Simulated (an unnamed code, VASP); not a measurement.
Two plane-wave programs on Ti3SnO8

File INCAR:

```
SYSTEM = Ti3SnO8
PREC     = Accurate       ! precision mode
ENCUT    = 600            ! plane-wave cutoff, eV
EDIFF    = 1E-6           ! SCF threshold, eV
ISMEAR   = 0              ! smearing method
SIGMA    = 0.02           ! smearing width, eV
LREAL    = .False.        ! projectors in reciprocal space
LASPH    = .True.         ! aspherical terms in the spheres
NELM     = 120            ! most SCF steps
ALGO     = Normal         ! electronic algorithm
ISIF     = 2              ! what is computed and relaxed
LWAVE    = .False.        ! write WAVECAR
LCHARG   = .True.         ! write CHGCAR
GGA      = PE             ! functional
LELF     = .True.         ! ELF
LVHAR    = .True.       
NBANDS   = 61             ! bands
GGA_COMPAT= .False.
```

Contents of KPOINTS:

```
regular mesh
0
Gamma
  6 6 6
  0 0 0
```

The input POSCAR:

```
Ti3SnO8
1.0
    3.3168197624     -3.3171860433      0.0000000000
    3.3168197624      3.3171860433      0.0000000000
    0.0000000000      0.0000000000      6.0733135294
Ti Sn O
3 1 8
Direct
    0.5000000000      0.5000000000      0.0000000000
    0.0000000000      0.0000000000      0.2443936817
    0.0000000000      0.0000000000      0.7556063183
    0.5000000000      0.5000000000      0.5000000000
    0.3003299121      0.6996700879      0.2367345332
    0.3003299121      0.6996700879      0.7632654668
    0.8064559756      0.8064559756      0.0000000000
    0.8132585397      0.8132585397      0.5000000000
    0.1935440244      0.1935440244      0.0000000000
    0.1867414603      0.1867414603      0.5000000000
    0.6996700879      0.3003299121      0.2367345332
    0.6996700879      0.3003299121      0.7632654668
```

Input for the unnamed code:

```yaml
crystal:
  lattice:
    - [3.3168197624, -3.3171860433, 0.0]
    - [3.3168197624, 3.3171860433, 0.0]
    - [0.0, 0.0, 6.0733135294]
  atoms:
    - { symbol: Ti, position: [0.5, 0.5, 0.0] }
    - { symbol: Ti, position: [0.0, 0.0, 0.2443936817] }
    - { symbol: Ti, position: [0.0, 0.0, 0.7556063183] }
    - { symbol: Sn, position: [0.5, 0.5, 0.5] }
    - { symbol: O, position: [0.3003299121, 0.6996700879, 0.2367345332] }
    - { symbol: O, position: [0.3003299121, 0.6996700879, 0.7632654668] }
    - { symbol: O, position: [0.8064559756, 0.8064559756, 0.0] }
    - { symbol: O, position: [0.8132585397, 0.8132585397, 0.5] }
    - { symbol: O, position: [0.1935440244, 0.1935440244, 0.0] }
    - { symbol: O, position: [0.1867414603, 0.1867414603, 0.5] }
    - { symbol: O, position: [0.6996700879, 0.3003299121, 0.2367345332] }
    - { symbol: O, position: [0.6996700879, 0.3003299121, 0.7632654668] }
basis:
  ecutwfc: 420
kpoints:
  mp_grid: { grid: [6, 6, 6] }
hamiltonian:
  xc: pbe
scf:
  occupations: { method: gaussian, width: 0.02 }
output:
  forces: false
  stress: false
  eigenvalues: true
  eigenstates:
    kpoints:
      - [0.0, 0.0, 0.0]
      - [0.010557765, 0.010557765, 0.0]
      - [-0.010557765, -0.010557765, 0.0]
      - [-0.010558931, 0.010558931, 0.0]
      - [0.010558931, -0.010558931, 0.0]
      - [0.0, 0.0, 0.019331957]
      - [0.0, 0.0, -0.019331957]
      - [-8.24e-07, 0.014931759, 0.0]
      - [8.24e-07, -0.014931759, 0.0]
      - [0.007465467, 0.007465467, 0.013669758]
      - [-0.007465467, -0.007465467, -0.013669758]
      - [-0.007466292, 0.007466292, 0.013669758]
      - [0.007466292, -0.007466292, -0.013669758]
      - [-6.73e-07, 0.01219173, 0.011161311]
      - [6.73e-07, -0.01219173, -0.011161311]
      - [0.0, 0.0, 0.0]
      - [0.010557765, 0.010557765, 0.0]
      - [-0.010557765, -0.010557765, 0.0]
      - [-0.010558931, 0.010558931, 0.0]
      - [0.010558931, -0.010558931, 0.0]
      - [0.0, 0.0, 0.019331957]
      - [0.0, 0.0, -0.019331957]
      - [-8.24e-07, 0.014931759, 0.0]
      - [8.24e-07, -0.014931759, 0.0]
      - [0.007465467, 0.007465467, 0.013669758]
      - [-0.007465467, -0.007465467, -0.013669758]
      - [-0.007466292, 0.007466292, 0.013669758]
      - [0.007466292, -0.007466292, -0.013669758]
      - [-6.73e-07, 0.01219173, 0.011161311]
      - [6.73e-07, -0.01219173, -0.011161311]
    e_range: [-3.19744, 3.19744]
checkpoint:
  read: start.run
  write: ck
  compress: false
  write_wavefunctions: false
  write_every: 100000
```

Alike in both runs: task single point; functional PBE; k mesh 6 × 6 × 6; occupations gaussian, width 0.02 eV; no spin polarisation.

|  | VASP | unnamed code |
| --- | --- | --- |
| version | VASP 6.6.1 | unnamed code |
| potentials or method | VASP PAW PBE potentials, release 64 (Ti_sv, Sn_d, O) | scalar-relativistic, plane waves, PAW |
| plane-wave cutoff (eV) | 600 | 420 |
| valence electrons in the cell | 98 | 98 |

```tsv
	VASP	unnamed code	unnamed code less VASP
gap on the k mesh at the Fermi level (eV)	1.68	1.70	+0.021
least direct gap on the mesh (eV)	1.68	1.70	+0.021
```

The functional is the same, so the differences come from potentials, cutoffs and numerics.

Time and hardware:

|  | unnamed code | VASP |
| --- | --- | --- |
| wall time | 11 s | not given |
| run on | 4 threads | 1 core |
| processor | Intel Xeon at 2.7 GHz | Intel Xeon 8259CL |
| launch command | `dft run input.yaml --threads 4 --pin off --max-ram 8192MiB --backend cpu --events-out ev --progress --plain --runs-dir out` | `mpirun -np 1 vasp_std > vasp.out` |

Each run was timed once on a shared host, so it is rough. A time includes anything else that the run computed. The unnamed code was a development build.
